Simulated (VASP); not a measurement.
# Bi in VASP: notebook

The runs below take Bi through single point, with LDA.

All numbers are computed with VASP 6.6.1; they aren't measurements. Logs are shortened: lines on timing, memory, paths and dates and some standing lists are left out, and cuts for length are marked.

### Step 1. The cell of the first run

The cell holds a slab with vacuum, 2 atoms: a = 4.081 Å, b = 4.081 Å, c = 28.000 Å, α = 90.00°, β = 90.00°, γ = 120.00°.

### Step 2. Single point, LDA

Input file INCAR:

```
ALGO = Normal
DIPOL = 0.5 0.5 0.500
EDIFF = 1E-7
ENCUT = 520
IDIPOL = 3
ISIF = 2
ISMEAR = 0
LASPH = T
LCHARG = F
LDIPOL = T
LREAL = F
LWAVE = F
NBANDS = 22
NELM = 60
PREC = Accurate
SIGMA = 0.02
```

Input file KPOINTS:

```
k-points
0
Gamma
  9 9 1
```

Input file POSCAR:

```
Bi
1.0
    4.0810000000      0.0000000000      0.0000000000
   -2.0405000000      3.5342496729      0.0000000000
    0.0000000000      0.0000000000     28.0000000000
Bi
2
Direct
    0.3333333333      0.6666666667      0.5262500000
    0.6666666667      0.3333333333      0.4737500000
```

Potentials or basis: VASP PAW LDA potentials, release 64 (Bi_d).

Run with:

```sh
$ cat potpaw_LDA.64/Bi_d/POTCAR > POTCAR
$ mpirun -np 1 vasp_std > vasp.out
```

OUTCAR:

```text
EDIFF = 1E-7
   ENCUT = 520
   ISIF = 2
   ISMEAR = 0
   LASPH = T
   LREAL = F
   NELM = 60
   PREC = Accurate

 ion  position               nearest neighbor table
   1  0.333  0.667  0.526-   2 2.78   2 2.78   2 2.78
   2  0.667  0.333  0.474-   1 2.78   1 2.78   1 2.78

  LATTYP: Found a hexagonal cell.
 ALAT       =     4.0810000000
 C/A-ratio  =     6.8610634648

  Lattice vectors:

 A1 = (   4.0810000000,   0.0000000000,   0.0000000000)
 A2 = (  -2.0405000000,   3.5342496729,   0.0000000000)
 A3 = (   0.0000000000,   0.0000000000,  28.0000000000)

Analysis of symmetry for initial positions (statically):
=====================================================================
 Subroutine PRICEL returns:
 Original cell was already a primitive cell.

 Routine SETGRP: Setting up the symmetry group for a
 hexagonal supercell.

 Subroutine GETGRP returns: Found 12 space group operations
 (whereof 12 operations were pure point group operations)
 out of a pool of 24 trial point group operations.

The static configuration has the point symmetry D_3d.

Analysis of symmetry for dynamics (positions and initial velocities):
=====================================================================
 Subroutine PRICEL returns:
 Original cell was already a primitive cell.

 Routine SETGRP: Setting up the symmetry group for a
 hexagonal supercell.

 Subroutine GETGRP returns: Found 12 space group operations
 (whereof 12 operations were pure point group operations)
 out of a pool of 24 trial point group operations.

The dynamic configuration has the point symmetry D_3d.

 Subroutine INISYM returns: Found 12 space group operations
 (whereof 12 operations are pure point group operations),
 and found     1 'primitive' translations

----------------------------------------------------------------------------------------

                                     Primitive cell

  volume of cell :     403.8516

  direct lattice vectors                    reciprocal lattice vectors
     4.081000000  0.000000000  0.000000000     0.245037981  0.141472744  0.000000000
    -2.040500000  3.534249673  0.000000000     0.000000000  0.282945488  0.000000000
     0.000000000  0.000000000 28.000000000     0.000000000  0.000000000  0.035714286

  length of vectors
     4.081000000  4.081000000 28.000000000     0.282945488  0.282945488  0.035714286

  position of ions in fractional coordinates (direct lattice)
     0.333333333  0.666666667  0.526250000
[... 69 lines left out ...]
   IBRION =     -1    ionic relax: 0-MD 1-quasi-New 2-CG
   NFREE  =      0    steps in history (QN), initial steepest desc. (CG)
   ISIF   =      2    stress and relaxation
   ISYM   =      2    0-nonsym 1-usesym 2-fastsym
   POTIM  = 0.5000    time-step for ionic-motion
   TEBEG  =    0.0;   TEEND  =   0.0 temperature during run
   PSTRESS=    0.0 pullay stress
   NELECT =      30.0000    total number of electrons
   NUPDOWN=      -1.0000    fix difference up-down
   EMIN   =  10.00;   EMAX   =-10.00  energy-range for DOS
   EFERMI =   0.00;   METHOD = LEGACY
   ISMEAR =     0;   SIGMA  =   0.02  broadening in eV -4-tet -1-fermi 0-gaus
   EFERMI_NEDOS =   21; number of points for ismear=-14 and -15
   IALGO  =     38    algorithm
   IMIX   =      4    mixing-type and parameters
     AMIX     =   0.40;   BMIX     =  1.00
     AMIX_MAG =   1.60;   BMIX_MAG =  1.00
  volume/ion in A,a.u.               =     201.93      1362.66
  Fermi-wavevector in a.u.,A,eV,Ry     =   0.688189  1.300489  6.443782  0.473605
  Thomas-Fermi vector in A             =   1.768919
   LORBIT       =      0    0 simple, 1 ext, 2 COOP (PROOUT), +10 PAW based schemes
   GGA     = CA    functional components
   LHFCALC =     F    Hartree Fock is set to
   AEXX    =    0.0000 exact exchange contribution
   IVDW    =     0    specifies the selected vdW correction
   LEPSILON=     F    determine dielectric tensor
   LRPA    =     F    only Hartree local field effects (RPA)
 non-spin polarized calculation
 Gauss-broadening in eV      SIGMA  =   0.02
  energy-cutoff  :      520.00
  volume of cell :      403.85
 maximum number of plane-waves:     10921
   NGX = 15   NGY = 15   NGZ =105

 dipolmoment           0.000000      0.000000      0.000000 electrons x Angstroem

 number of electron      30.0000010 magnetization

 dipolmoment           0.000000      0.000000     -0.000000 electrons x Angstroem

 Free energy of the ion-electron system (eV)
  ---------------------------------------------------
  ext. energy  EPLUGINS =         0.00000000
  ---------------------------------------------------
  free energy    TOTEN  =        -8.08030698 eV

  energy without entropy =       -8.08030698  energy(sigma->0) =       -8.08030698

 E-fermi :  -2.9560     XC(G=0):  -2.1003

 val. band max:       -3.0448311969   @ k =   0.0000   0.0000   0.0000
 cond. band min:      -2.2966836970   @ k =   0.0000   0.0000   0.0000
 fundamental gap:      0.7481474999
 Fermi energy:        -2.9560400812

 k-point     1 :       0.0000    0.0000    0.0000
  band No.  band energies     occupation
      1     -25.8317      2.00000
      2     -25.8317      2.00000
      3     -25.5570      2.00000
      4     -25.5570      2.00000
      5     -25.4819      2.00000
      6     -25.1298      2.00000
[... 289 lines left out ...]
     21       4.2393      0.00000
     22       5.1127      0.00000

------------------------ aborting loop because EDIFF is reached ----------------------------------------

 vacuum level on the upper side and lower side of the slab       (xc-potential included)        -0.006        -0.006

  FORCE on cell =-STRESS in cart. coord.  units (eV):
  Direction    XX          YY          ZZ          XY          YZ          ZX
  --------------------------------------------------------------------------------------
  -------------------------------------------------------------------------------------
  Total        4.5569918      4.5569918      4.6822240      0.0000000     -0.0000000      0.0000000
  in kB       18.0786909     18.0786909     18.5755174      0.0000000     -0.0000000      0.0000000
  external PRESSURE =      18.2442998 kB  Pullay stress =       0.0000000 kB

 VOLUME and BASIS-vectors are now :
 -----------------------------------------------------------------------------
  energy-cutoff  :      520.00
  volume of cell :      403.85
      direct lattice vectors                 reciprocal lattice vectors
     4.081000000  0.000000000  0.000000000     0.245037981  0.141472744  0.000000000
    -2.040500000  3.534249673  0.000000000     0.000000000  0.282945488  0.000000000
     0.000000000  0.000000000 28.000000000     0.000000000  0.000000000  0.035714286

 POSITION                                       TOTAL-FORCE (eV/Angst)
 -----------------------------------------------------------------------------------
     -0.00000      2.35617     14.73500        -0.000000      0.000000      3.206624
      2.04050      1.17808     13.26500         0.000000     -0.000000     -3.206624
 -----------------------------------------------------------------------------------
    total drift:                                0.000000     -0.000000     -0.000000

  FREE ENERGIE OF THE ION-ELECTRON SYSTEM (eV)
  ---------------------------------------------------
  free  energy   TOTEN  =        -8.0803069841 eV

  energy  without entropy=       -8.0803069841  energy(sigma->0) =       -8.08030698

 vacuum level on the upper side and lower side of the slab         1.860         1.860
```

stdout:

```text
POSCAR found type information on POSCAR Bi
 POSCAR found :  1 types and       2 ions
 scaLAPACK will be used
 LDA part: xc-table for (Slater(with rela. corr.)+CA(PZ))
 , standard interpolation
 POSCAR, INCAR and KPOINTS ok, starting setup
 FFT: planning ... GRIDC
 FFT: planning ... GRID_SOFT
 FFT: planning ... GRID
 WAVECAR not read
 entering main loop
```

Run time: 95 s. Hardware: 1 thread of Intel Xeon Platinum 8488C (Sapphire Rapids), shared host; peak memory 0.36 GiB.

Results:

| Quantity | Value |
| --- | --- |
| Free energy | -8.0803 eV |
| Largest force | 3.207 eV/Å |
| Band gap on the k mesh | 0.75 eV |

Forces on the atoms (eV/Å):
```
Bi   0.000  0.000  3.207
Bi   0.000  0.000 -3.207
```

Caveat: spin-orbit coupling is left out, which moves the levels of the heavy elements.

### Step 3. Single point, LDA

Input file INCAR:

```
SYSTEM = Bi
  ALGO = Normal
  DIPOL = 0.5 0.5 0.500
  EDIFF = 1E-6
  ENCUT = 520
  GGA = CA
  IDIPOL = 3
  ISIF = 2
  ISMEAR = 0
  LASPH = .TRUE.
  LCHARG = .TRUE.
  LDIPOL = .TRUE.
  LELF = .TRUE.
  LREAL = .FALSE.
  LVACPOTAV = .TRUE.
  LVHAR = .TRUE.
  LWAVE = .FALSE.
  NBANDS = 22
  NELM = 80
  PREC = Accurate
  SIGMA = 0.02
```

Input file KPOINTS:

```
k-points
0
G
  9 9 1
  0 0 0
```

Input file POSCAR:

```
Bi
1.0
    4.0810000000      0.0000000000      0.0000000000
   -2.0405000000      3.5342496729      0.0000000000
    0.0000000000      0.0000000000     28.0000000000
Bi
2
Direct
    0.3333333333      0.6666666667      0.5393750000
    0.6666666667      0.3333333333      0.4606250000
```

Potentials or basis: VASP PAW LDA potentials, release 64 (Bi_d).

Run with:

```sh
$ cat potpaw_LDA.64/Bi_d/POTCAR > POTCAR
$ mpirun -np 1 vasp_std > vasp.out
```

OUTCAR:

```text
SYSTEM = Bi
   EDIFF = 1E-6
   ENCUT = 520
   GGA = CA
   ISIF = 2
   ISMEAR = 0
   LASPH = .TRUE.
   LREAL = .FALSE.
   NELM = 80
   PREC = Accurate

 ion  position               nearest neighbor table
   1  0.333  0.667  0.539-   2 3.23   2 3.23   2 3.23
   2  0.667  0.333  0.461-   1 3.23   1 3.23   1 3.23

  LATTYP: Found a hexagonal cell.
 ALAT       =     4.0810000000
 C/A-ratio  =     6.8610634648

  Lattice vectors:

 A1 = (   4.0810000000,   0.0000000000,   0.0000000000)
 A2 = (  -2.0405000000,   3.5342496729,   0.0000000000)
 A3 = (   0.0000000000,   0.0000000000,  28.0000000000)

Analysis of symmetry for initial positions (statically):
=====================================================================
 Subroutine PRICEL returns:
 Original cell was already a primitive cell.

 Routine SETGRP: Setting up the symmetry group for a
 hexagonal supercell.

 Subroutine GETGRP returns: Found 12 space group operations
 (whereof 12 operations were pure point group operations)
 out of a pool of 24 trial point group operations.

The static configuration has the point symmetry D_3d.

Analysis of symmetry for dynamics (positions and initial velocities):
[... 148 lines left out ...]
  energy without entropy =       -8.04065260  energy(sigma->0) =       -8.04065260

 E-fermi :  -1.9952     XC(G=0):  -2.2794

 val. band max:       -2.1429043242   @ k =   0.2222   0.0000   0.0000
 cond. band min:      -1.8773580417   @ k =   0.3333   0.2222   0.0000
 fundamental gap:      0.2655462825
 Fermi energy:        -1.9951970365

 k-point     1 :       0.0000    0.0000    0.0000
  band No.  band energies     occupation
      1     -25.0979      2.00000
      2     -25.0979      2.00000
      3     -25.0376      2.00000
      4     -25.0271      2.00000
      5     -25.0271      2.00000
      6     -24.9457      2.00000
[... 289 lines left out ...]
     21       4.2847      0.00000
     22       4.6774      0.00000

------------------------ aborting loop because EDIFF is reached ----------------------------------------

  FORCE on cell =-STRESS in cart. coord.  units (eV):
  Direction    XX          YY          ZZ          XY          YZ          ZX
  --------------------------------------------------------------------------------------
  -------------------------------------------------------------------------------------
  Total       -2.1734710     -2.1734710     -4.5764863      0.0000000     -0.0000000      0.0000000
  in kB       -8.6226863     -8.6226863    -18.1560304      0.0000000     -0.0000000      0.0000000
  external PRESSURE =     -11.8004676 kB  Pullay stress =       0.0000000 kB

 VOLUME and BASIS-vectors are now :
 -----------------------------------------------------------------------------
  energy-cutoff  :      520.00
  volume of cell :      403.85
      direct lattice vectors                 reciprocal lattice vectors
     4.081000000  0.000000000  0.000000000     0.245037981  0.141472744  0.000000000
    -2.040500000  3.534249673  0.000000000     0.000000000  0.282945488  0.000000000
     0.000000000  0.000000000 28.000000000     0.000000000  0.000000000  0.035714286

 POSITION                                       TOTAL-FORCE (eV/Angst)
 -----------------------------------------------------------------------------------
     -0.00000      2.35617     15.10250         0.000000      0.000000     -2.060259
      2.04050      1.17808     12.89750        -0.000000     -0.000000      2.060259
 -----------------------------------------------------------------------------------
    total drift:                               -0.000000      0.000000     -0.000000

  FREE ENERGIE OF THE ION-ELECTRON SYSTEM (eV)
  ---------------------------------------------------
  free  energy   TOTEN  =        -8.0406526014 eV

  energy  without entropy=       -8.0406526014  energy(sigma->0) =       -8.04065260

 vacuum level on the upper side and lower side of the slab         1.793         1.793
```

stdout:

```text
POSCAR found type information on POSCAR Bi
 POSCAR found :  1 types and       2 ions
 scaLAPACK will be used
 LDA part: xc-table for (Slater(with rela. corr.)+CA(PZ))
 , standard interpolation
 POSCAR, INCAR and KPOINTS ok, starting setup
 FFT: planning ... GRIDC
 FFT: planning ... GRID_SOFT
 FFT: planning ... GRID
 WAVECAR not read
 entering main loop
 -----------------------------------------------------------------------------
|                                                                             |
|           W    W    AA    RRRRR   N    N  II  N    N   GGGG   !!!           |
|           W    W   A  A   R    R  NN   N  II  NN   N  G    G  !!!           |
|           W    W  A    A  R    R  N N  N  II  N N  N  G       !!!           |
|           W WW W  AAAAAA  RRRRR   N  N N  II  N  N N  G  GGG   !            |
|           WW  WW  A    A  R   R   N   NN  II  N   NN  G    G                |
|           W    W  A    A  R    R  N    N  II  N    N   GGGG   !!!           |
|                                                                             |
|     Did not find any points to average over, which means that no vacuum     |
|     field-free region was found. Please increase the size of  your cell     |
|     in the dimension of the dipole correction to obtain accurate            |
|     workfunction values.                                                    |
|                                                                             |
 -----------------------------------------------------------------------------
```

It took 96 s on 1 thread of Intel Xeon Platinum 8488C (Sapphire Rapids), shared host; peak memory 0.36 GiB.

Results:

* Free energy: -8.0407 eV
* Largest force: 2.060 eV/Å
* Band gap on the k mesh: zero (bands 15 and 16 overlap by 1.02 eV)

Forces in eV/Å, atoms in the order of the input:
```
Bi   0.000  0.000 -2.060
Bi   0.000  0.000  2.060
```

Levels at points of the mesh, in eV from the Fermi level:
```tsv
k point	band 11	band 12	band 13	band 14	band 15	band 16	band 17	band 18	band 19	band 20
(0.00, 0.00, 0.00)	-12.59	-9.91	-2.38	0.68	0.73	0.73	2.44	2.44	3.30	3.56
```

Caveat: spin-orbit coupling is left out, which moves the levels of the heavy elements.

### Step 4. Single point, LDA

Input file INCAR:

```
  PREC = Accurate
  ENCUT = 520
  EDIFF = 1E-6
  ISMEAR = 0
  SIGMA = 0.02
  LREAL = F
  LASPH = T
  NELM = 100
  ALGO = Normal
  ISIF = 2
  LWAVE = F
  LCHARG = F
  LDIPOL = T
  IDIPOL = 3
  DIPOL = 0.5 0.5 0.500
  GGA = CA
  NBANDS = 22
```

Input file KPOINTS:

```
Automatic mesh
0
Gamma
  9 9 1
```

Input file POSCAR:

```
Bi
1.0
    4.0810000000      0.0000000000      0.0000000000
   -2.0405000000      3.5342496729      0.0000000000
    0.0000000000      0.0000000000     28.0000000000
Bi
2
Direct
    0.3333333333      0.6666666667      0.5065714286
    0.6666666667      0.3333333333      0.4934285714
```

Run with:

```sh
$ cat potpaw_LDA.64/Bi_d/POTCAR > POTCAR
$ mpirun -np 1 vasp_std > vasp.out
```

Run time: 96 s. Hardware: 1 thread of Intel Xeon Platinum 8488C (Sapphire Rapids), shared host; peak memory 0.36 GiB.

The run converged. Its results:

```yaml
Free_energy: -1.2905 eV
Largest_force: 4.808 eV/Å
Band_gap_on_the_k_mesh: zero (bands 15 and 16 overlap by 0.72 eV)
```

Forces on the atoms (eV/Å):
```
Bi   0.000  0.000  4.808
Bi   0.000  0.000 -4.808
```

Levels at points of the mesh, in eV from the Fermi level:
| k point | band 11 | band 12 | band 13 | band 14 | band 15 | band 16 | band 17 | band 18 | band 19 | band 20 |
| --- | --- | --- | --- | --- | --- | --- | --- | --- | --- | --- |
| (0.00, 0.00, 0.00) | -16.85 | -6.05 | -3.46 | -2.94 | -2.94 | 1.44 | 2.31 | 2.31 | 3.29 | 3.70 |

Caveat: spin-orbit coupling is left out, which moves the levels of the heavy elements.

[end of part 1 of 2]

The gap in the log of VASP goes by the Fermi energy; the results here count the filled bands.